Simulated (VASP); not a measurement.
Write the native input for VASP 6.6.1 that does the following.

| Item | Value |
| --- | --- |
| Task | single point |
| Functional | HSE06 |
| Potentials or basis | VASP PAW PBE potentials, release 64 (Zn, Mg, O) |
| Cutoff | 520 eV |
| k mesh | 1 × 1 × 1 |
| Occupations | fermi-dirac, width 0.05 eV |
| Spin | no spin polarisation |
| Dipole correction | no |
| Grid for exact exchange (PRECFOCK) | Fast |
| Further INCAR settings | LREAL = Auto; ALGO = Normal; EDIFF = 1e-06; NBANDS = 461 |
| Share of exact exchange | 0.25 |
| Screening parameter | 0.2079 1/Å |

Crystal: Mg5Zn43O48.

```
Zn Mg O
1.0
     9.70307    0.00000    0.00000
     0.00000   11.20566    0.00000
     0.00000    0.00000   10.40716
Zn Mg O
43 5 48
Direct
  0.16730 0.08359 0.25042
  0.99889 0.33362 0.75018
  0.50130 0.08339 0.75041
  0.33291 0.33274 0.24883
  0.33412 0.33383 0.74896
  0.16745 0.58309 0.24847
  0.16718 0.58255 0.74832
  0.00010 0.83331 0.24881
  0.00051 0.83320 0.74832
  0.83416 0.08328 0.24787
  0.83274 0.08409 0.74903
  0.66753 0.33410 0.24809
  0.66660 0.33367 0.74920
  0.50014 0.58297 0.24837
  0.50020 0.58289 0.74869
  0.33393 0.83311 0.24985
  0.83295 0.58336 0.24876
  0.83340 0.58403 0.74877
  0.66599 0.83295 0.24898
  0.66726 0.83414 0.74863
  0.99853 0.16814 0.49930
  0.00090 0.16488 0.99940
  0.33447 0.16672 0.50163
  0.16617 0.41614 0.49939
  0.16774 0.41817 0.99867
  0.00019 0.66643 0.49870
  0.99982 0.66684 0.99894
  0.66631 0.16678 0.49918
  0.66721 0.16665 0.99963
  0.50018 0.41659 0.49824
  0.49926 0.41732 0.99865
  0.33358 0.66549 0.49897
  0.33333 0.66775 0.99923
  0.16593 0.91625 0.49989
  0.16663 0.91728 0.99933
  0.83366 0.41661 0.49951
  0.83249 0.41707 0.99889
  0.66667 0.66682 0.49892
  0.66659 0.66682 0.99868
  0.50086 0.91752 0.50046
  0.49995 0.91604 0.99973
  0.83356 0.91700 0.49874
  0.83324 0.91632 0.99887
  0.16407 0.08317 0.74759
  0.00008 0.33350 0.24773
  0.50000 0.08381 0.24981
  0.33320 0.83222 0.74801
  0.33194 0.16719 0.99883
  0.00086 0.16648 0.18933
  0.99861 0.16770 0.68889
  0.33355 0.16627 0.18848
  0.33298 0.16614 0.69162
  0.16688 0.41674 0.18887
  0.16617 0.41600 0.68924
  0.00030 0.66661 0.18900
  0.00045 0.66656 0.68868
  0.66695 0.16681 0.18971
  0.66660 0.16711 0.68902
  0.49984 0.41635 0.18890
  0.50032 0.41671 0.68838
  0.33370 0.66689 0.18908
  0.33364 0.66578 0.68878
  0.16720 0.91670 0.18963
  0.16707 0.91657 0.68959
  0.83374 0.41713 0.18873
  0.83312 0.41735 0.68933
  0.66670 0.66668 0.18871
  0.66664 0.66718 0.68888
  0.49995 0.91702 0.18979
  0.49993 0.91682 0.69001
  0.83310 0.91623 0.18885
  0.83390 0.91719 0.68879
  0.16650 0.08378 0.44105
  0.16690 0.08328 0.93725
  0.99977 0.33385 0.43750
  0.00017 0.33314 0.94071
  0.49983 0.08349 0.43912
  0.49963 0.08351 0.94092
  0.33326 0.33287 0.43927
  0.33318 0.33369 0.93888
  0.16667 0.58288 0.43869
  0.16670 0.58430 0.93849
  0.99978 0.83319 0.43872
  0.00004 0.83353 0.93878
  0.83305 0.08339 0.43829
  0.83337 0.08312 0.93908
  0.66705 0.33335 0.43861
  0.66614 0.33340 0.93901
  0.50050 0.58319 0.43841
  0.49979 0.58385 0.93882
  0.33363 0.83322 0.44047
  0.33321 0.83380 0.93796
  0.83335 0.58342 0.43891
  0.83329 0.58361 0.93869
  0.66673 0.83353 0.43902
  0.66656 0.83329 0.93873
```

One way to write it, as run:

POSCAR

```
Mg5Zn43O48
1.0
    9.7030710000      0.0000000000      0.0000000000
    0.0000000000     11.2056620000      0.0000000000
    0.0000000000      0.0000000000     10.4071570000
Zn Mg O
43 5 48
Direct
    0.1673010000      0.0835860000      0.2504230000
    0.9988860000      0.3336220000      0.7501790000
    0.5013030000      0.0833900000      0.7504090000
    0.3329100000      0.3327370000      0.2488290000
    0.3341220000      0.3338340000      0.7489570000
    0.1674460000      0.5830930000      0.2484740000
    0.1671840000      0.5825540000      0.7483230000
    0.0001010000      0.8333070000      0.2488120000
    0.0005090000      0.8332030000      0.7483230000
    0.8341560000      0.0832780000      0.2478700000
    0.8327410000      0.0840890000      0.7490310000
    0.6675310000      0.3341020000      0.2480940000
    0.6665980000      0.3336740000      0.7492040000
    0.5001370000      0.5829670000      0.2483700000
    0.5002020000      0.5828910000      0.7486870000
    0.3339260000      0.8331090000      0.2498520000
    0.8329510000      0.5833610000      0.2487580000
    0.8333960000      0.5840310000      0.7487720000
    0.6659920000      0.8329480000      0.2489830000
    0.6672550000      0.8341440000      0.7486300000
    0.9985300000      0.1681380000      0.4993020000
    0.0008960000      0.1648800000      0.9993990000
    0.3344730000      0.1667230000      0.5016340000
    0.1661750000      0.4161360000      0.4993930000
    0.1677400000      0.4181690000      0.9986750000
    0.0001860000      0.6664270000      0.4987000000
    0.9998240000      0.6668380000      0.9989440000
    0.6663050000      0.1667820000      0.4991770000
    0.6672120000      0.1666500000      0.9996330000
    0.5001750000      0.4165870000      0.4982450000
    0.4992640000      0.4173230000      0.9986460000
    0.3335750000      0.6654930000      0.4989710000
    0.3333280000      0.6677550000      0.9992280000
    0.1659270000      0.9162470000      0.4998880000
    0.1666320000      0.9172820000      0.9993350000
    0.8336570000      0.4166090000      0.4995150000
    0.8324850000      0.4170690000      0.9988910000
    0.6666700000      0.6668230000      0.4989240000
    0.6665920000      0.6668220000      0.9986810000
    0.5008600000      0.9175180000      0.5004590000
    0.4999550000      0.9160410000      0.9997300000
    0.8335550000      0.9169970000      0.4987360000
    0.8332440000      0.9163230000      0.9988720000
    0.1640710000      0.0831750000      0.7475920000
    0.0000810000      0.3335050000      0.2477280000
    0.5000040000      0.0838100000      0.2498100000
    0.3331970000      0.8322180000      0.7480100000
    0.3319360000      0.1671880000      0.9988290000
    0.0008610000      0.1664750000      0.1893340000
    0.9986070000      0.1676970000      0.6888860000
    0.3335520000      0.1662680000      0.1884750000
    0.3329800000      0.1661390000      0.6916210000
    0.1668780000      0.4167410000      0.1888690000
    0.1661730000      0.4159990000      0.6892380000
    0.0003010000      0.6666060000      0.1889980000
    0.0004540000      0.6665570000      0.6886780000
    0.6669460000      0.1668090000      0.1897070000
    0.6665990000      0.1671100000      0.6890150000
    0.4998360000      0.4163520000      0.1889010000
    0.5003190000      0.4167130000      0.6883760000
    0.3336990000      0.6668930000      0.1890760000
    0.3336420000      0.6657810000      0.6887810000
    0.1671950000      0.9166960000      0.1896330000
    0.1670710000      0.9165720000      0.6895920000
    0.8337450000      0.4171280000      0.1887260000
    0.8331210000      0.4173460000      0.6893280000
    0.6667050000      0.6666830000      0.1887100000
    0.6666370000      0.6671810000      0.6888800000
    0.4999530000      0.9170240000      0.1897950000
    0.4999290000      0.9168160000      0.6900080000
    0.8330980000      0.9162270000      0.1888530000
    0.8339040000      0.9171930000      0.6887940000
    0.1664990000      0.0837760000      0.4410520000
    0.1668960000      0.0832820000      0.9372490000
    0.9997660000      0.3338530000      0.4374990000
    0.0001720000      0.3331370000      0.9407060000
    0.4998260000      0.0834900000      0.4391250000
    0.4996290000      0.0835120000      0.9409240000
    0.3332570000      0.3328750000      0.4392690000
    0.3331790000      0.3336890000      0.9388760000
    0.1666670000      0.5828840000      0.4386940000
    0.1667020000      0.5843050000      0.9384860000
    0.9997840000      0.8331900000      0.4387250000
    0.0000360000      0.8335290000      0.9387800000
    0.8330460000      0.0833920000      0.4382900000
    0.8333700000      0.0831190000      0.9390820000
    0.6670510000      0.3333490000      0.4386090000
    0.6661440000      0.3334030000      0.9390090000
    0.5004950000      0.5831920000      0.4384090000
    0.4997900000      0.5838510000      0.9388200000
    0.3336340000      0.8332240000      0.4404730000
    0.3332150000      0.8338030000      0.9379600000
    0.8333450000      0.5834160000      0.4389070000
    0.8332860000      0.5836070000      0.9386890000
    0.6667300000      0.8335310000      0.4390240000
    0.6665560000      0.8332930000      0.9387350000
```

INCAR.step1

```
ALGO = Normal
EDIFF = 1E-5
ENCUT = 520
GGA = PE
ISIF = 2
ISMEAR = -1
LASPH = T
LCHARG = F
LREAL = Auto
LWAVE = T
NBANDS = 461
NCORE = 2
NELM = 80
PREC = Accurate
SIGMA = 0.05
```

INCAR.step2

```
ALGO = Normal
EDIFF = 1E-6
ENCUT = 520
GGA = PE
HFSCREEN = 0.2079
ISIF = 2
ISMEAR = -1
ISTART = 1
LASPH = T
LCHARG = F
LHFCALC = T
LREAL = Auto
LWAVE = F
NBANDS = 461
NELM = 80
PREC = Accurate
PRECFOCK = Fast
SIGMA = 0.05
```

KPOINTS

```
k-points
0
Gamma
  1 1 1
```

Potentials or basis: VASP PAW PBE potentials, release 64 (Zn, Mg, O).

Launch:

```console
$ cat potpaw_PBE.64/Zn/POTCAR potpaw_PBE.64/Mg/POTCAR potpaw_PBE.64/O/POTCAR > POTCAR
$ cp INCAR.step1 INCAR
$ mpirun -np 8 vasp_gam > vasp.out
$ cp INCAR.step2 INCAR
$ mpirun -np 8 vasp_gam > vasp.out
```

It gave:

The pressure is 2.9 GPa and the largest force is 0.255 eV/Å. The band gap on the k mesh is 2.75 eV.

Caveat: the k points lie up to 0.65 Å⁻¹ apart; the PAW data sets were made with another functional, which shifts forces and pressure a little.

Wall time 33 min on 8 MPI ranks on AMD EPYC 7R43 64-Core Processor (Zen 3), with other jobs on the host, peak memory 0.74 GiB a rank.
